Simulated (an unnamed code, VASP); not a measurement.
**Two plane-wave programs on Rh**

File POSCAR:

```
Rh
1.0
    2.7309790400      0.0000000000      0.0000000000
   -1.3654895200      2.3650972300      0.0000000000
    0.0000000000      0.0000000000      4.4284890000
Rh
2
Direct
    0.6666666667      0.3333333333      0.7500000000
    0.3333333333      0.6666666667      0.2500000000
```

INCAR.step1

```
SYSTEM = Rh
  PREC = Accurate
  ENCUT = 550
  ISMEAR = 1
  SIGMA = 0.15
  LREAL = .FALSE.
  LASPH = .TRUE.
  NELM = 120
  NBANDS = 22
  GGA = PE
  ALGO = Normal
  EDIFF = 1E-5
  LWAVE = .TRUE.
  LCHARG = .FALSE.
  GGA_COMPAT = .FALSE.
```

INCAR.step2

```
SYSTEM = Rh
  PREC = Accurate
  ENCUT = 550
  EDIFF = 1E-6
  ISMEAR = 1
  SIGMA = 0.15
  LREAL = .FALSE.
  LASPH = .TRUE.
  NELM = 120
  ALGO = Normal
  ISIF = 2
  LWAVE = .FALSE.
  LCHARG = .TRUE.
  METAGGA = R2SCAN
  LMIXTAU = .TRUE.
  LELF = .TRUE.
  LVHAR = .TRUE.
  NBANDS = 22
  ISTART = 1
  GGA_COMPAT = .FALSE.
```

KPOINTS

```
Automatic mesh
0
G
  9 9 5
  0 0 0
```

Input for the unnamed code:

```yaml
crystal:
  lattice:
    - [2.73097904, 0.0, 0.0]
    - [-1.36548952, 2.36509723, 0.0]
    - [0.0, 0.0, 4.428489]
  atoms:
    - { symbol: Rh, position: [0.6666666666666666, 0.3333333333333333, 0.75] }
    - { symbol: Rh, position: [0.3333333333333333, 0.6666666666666666, 0.25] }
basis:
  ecutwfc: 612.25619053473
kpoints:
  mp_grid:
    grid: [9, 9, 5]
hamiltonian:
  xc: r2scan
scf:
  occupations:
    method: cold
    width: 0.15
output:
  forces: true
  stress: true
```

Alike in both runs: task single point; functional r2SCAN; k mesh 9 × 9 × 5; no spin polarisation.

```csv
,VASP,unnamed code
version,VASP 6.6.1,unnamed code
potentials or method,"VASP PAW PBE potentials, release 64 (Rh_pv), cutoff 550 eV","plane waves, PAW"
occupations,"methfessel-paxton of order 1, width 0.15 eV","cold, width 0.15 eV"
valence electrons in the cell,30,34
```

|  | VASP | unnamed code | unnamed code less VASP |
| --- | --- | --- | --- |
| pressure (GPa) | -8.9 | -9.8 | -0.93 |
| traceless stress, the component that is largest in VASP (GPa) | -0.09 | -0.22 | -0.132 |

VASP's potentials were made for PBE, not for r2SCAN. VASP's potentials hold 30 valence electrons a cell and the unnamed code's 34, so a difference there can come from the potentials and not from the codes.
